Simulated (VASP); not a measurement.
CdS: single point with PBE

CdS, a wire with vacuum:

```
CELL_PARAMETERS angstrom
10.00000 0.00000 0.00000
0.00000 9.30000 0.00000
0.00000 0.00000 4.15727
ATOMIC_POSITIONS crystal
Cd 0.44803 0.50000 0.00000
S 0.55197 0.50000 0.50000
```

```json
{
  "Program": "VASP 6.6.1",
  "Task": "single point",
  "Functional": "PBE",
  "Potentials or basis": "VASP PAW PBE potentials, release 64 (Cd_sv_GW, S)",
  "Cutoff": "470 eV",
  "k mesh": "1 × 1 × 16",
  "Occupations": "gaussian, width 0.05 eV",
  "Spin": "collinear spin",
  "Starting moments": "[0.5, 0.5] μB"
}
```

| Quantity | Value |
| --- | --- |
| Largest force | 0.172 eV/Å |
| Band gap on the k mesh | 2.22 eV (least direct gap 2.36 eV) |
| Net moment | 0.00 μB per cell |
| Valence electrons inside the program's atomic spheres | Cd 17.72; S 3.69 |

Forces on the atoms (eV/Å):
```
Cd   0.172  0.000  0.000
S   -0.172  0.000  0.000
```

Levels at points of the mesh, in eV from the valence-band top:
Spin up:
| k point | band 11 | band 12 | band 13 | band 14 | band 15 | band 16 |
| --- | --- | --- | --- | --- | --- | --- |
| (0.00, 0.00, 0.00) | -1.62 | -0.80 | -0.79 | 2.22 | 4.50 | 4.83 |
| (0.00, 0.00, 0.50) | -3.65 | -1.01 | 0.00 | 2.36 | 4.31 | 5.88 |
Spin down:
```
           k point  band 9  band 10  band 11  band 12  band 13  band 14  band 15  band 16  band 17  band 18
(0.00, 0.00, 0.00)   -7.59    -7.29    -1.62    -0.80    -0.79     2.22     4.50     4.83     5.23     6.06
(0.00, 0.00, 0.50)   -7.63    -7.20    -3.65    -1.01     0.00     2.36     4.31     5.89     6.92     7.59
```

Run time: 3.2 min on 1 thread of AMD EPYC 7R13 Processor (Zen 3), on a shared host, peak memory 0.56 GiB.
